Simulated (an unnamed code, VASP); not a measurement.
## AlP in VASP and in the unnamed code

```
CELL_PARAMETERS angstrom
3.83900 0.00000 0.00000
-1.91950 3.32467 0.00000
0.00000 0.00000 28.00000
ATOMIC_POSITIONS crystal
Al 0.33333 0.66667 0.50255
P 0.66667 0.33333 0.49745
```

Alike in both runs: task single point; functional LDA; k mesh 9 × 9 × 1; occupations gaussian, width 0.02 eV; no spin polarisation.

|  | VASP | unnamed code |
| --- | --- | --- |
| version | VASP 6.6.1 | unnamed code |
| potentials or method | VASP PAW LDA potentials, release 64 (Al, P), cutoff 400 eV | scalar-relativistic, plane waves, PAW |
| valence electrons in the cell | 8 | 8 |

VASP gave:

```
gap on the k mesh at the Fermi level (eV) : 2.44
least direct gap on the mesh (eV)         : 2.62
rms of the force components (eV/Å)        : 0.011
```

Problem. What did the unnamed code give for the same quantities?

Solution. gap on the k mesh at the Fermi level (eV): 2.43; least direct gap on the mesh (eV): 2.62; rms of the force components (eV/Å): 0.010.

LDA's correlation is that of Perdew and Zunger in VASP and of Perdew and Wang (1992) in the unnamed code. Atom by atom the forces differ by 0.001 eV/Å (rms over components).

How long it took:

- unnamed code: 2.6 s of wall time on 1 thread of an Intel Xeon 6975P-C (Granite Rapids), started by `dft run input.yaml --threads 1 --pin off --max-ram 3072MiB --backend cpu --events-out ev --progress --plain --runs-dir out`.

Each time is that of a single run on a host shared with other jobs, which can slow it. A time includes anything else that the run computed. The unnamed code was a development build. These times show the scale of the cost.
